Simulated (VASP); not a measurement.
Set up this calculation in VASP 6.6.1, as the native input.

* Task: single point
* Functional: LDA
* Potentials or basis: VASP PAW LDA potentials, release 64 (C, Si)
* Cutoff: 600 eV
* k mesh: 16 × 16 × 16
* Occupations: gaussian, width 0.1 eV
* Spin: no spin polarisation
* Dipole correction: no
* Further INCAR settings: ALGO = Normal; EDIFF = 1e-06; NBANDS = 11

The structure of SiC lies in POSCAR:

```
SiC
1.0
    0.0000000000      2.0025523663      2.0025523663
    2.0025523663      0.0000000000      2.0025523663
    2.0025523663      2.0025523663      0.0000000000
C Si
1 1
Direct
    0.0000000000      0.0000000000      0.0000000000
    0.5000000000      0.5000000000      0.5000000000
```

The input as run:

INCAR

```
SYSTEM = SiC
PREC     = Accurate       ! precision mode
ENCUT    = 600            ! plane-wave cutoff, eV
EDIFF    = 1E-6           ! SCF threshold, eV
ISMEAR   = 0              ! smearing method
SIGMA    = 0.1            ! smearing width, eV
LREAL    = .FALSE.        ! projectors in reciprocal space
LASPH    = .TRUE.         ! aspherical terms in the spheres
NELM     = 120            ! most SCF steps
ALGO     = Normal         ! electronic algorithm
ISIF     = 2              ! what is computed and relaxed
LWAVE    = .FALSE.        ! write WAVECAR
LCHARG   = .FALSE.        ! write CHGCAR
NBANDS   = 11             ! bands
GGA_COMPAT= .FALSE.
```

KPOINTS

```
Automatic mesh
0
G
  16 16 16
  0 0 0
```

Potentials or basis: VASP PAW LDA potentials, release 64 (C, Si).

Run with:

```sh
$ cat potpaw_LDA.64/C/POTCAR potpaw_LDA.64/Si/POTCAR > POTCAR
$ mpirun -np 1 vasp_std > vasp.out
```

Results of the run:

```yaml
Pressure: 0.6 GPa
Band_gap_on_the_k_mesh: zero (bands 4 and 5 overlap by 0.78 eV)
```

Caveat: semilocal functionals underestimate gaps, and a narrow one can read as zero.

Wall time 13 s on 1 thread of Intel(R) Xeon(R) Platinum 8259CL CPU @ 2.50GHz (Skylake/Cascade Lake), with other jobs on the host, peak memory 0.14 GiB.
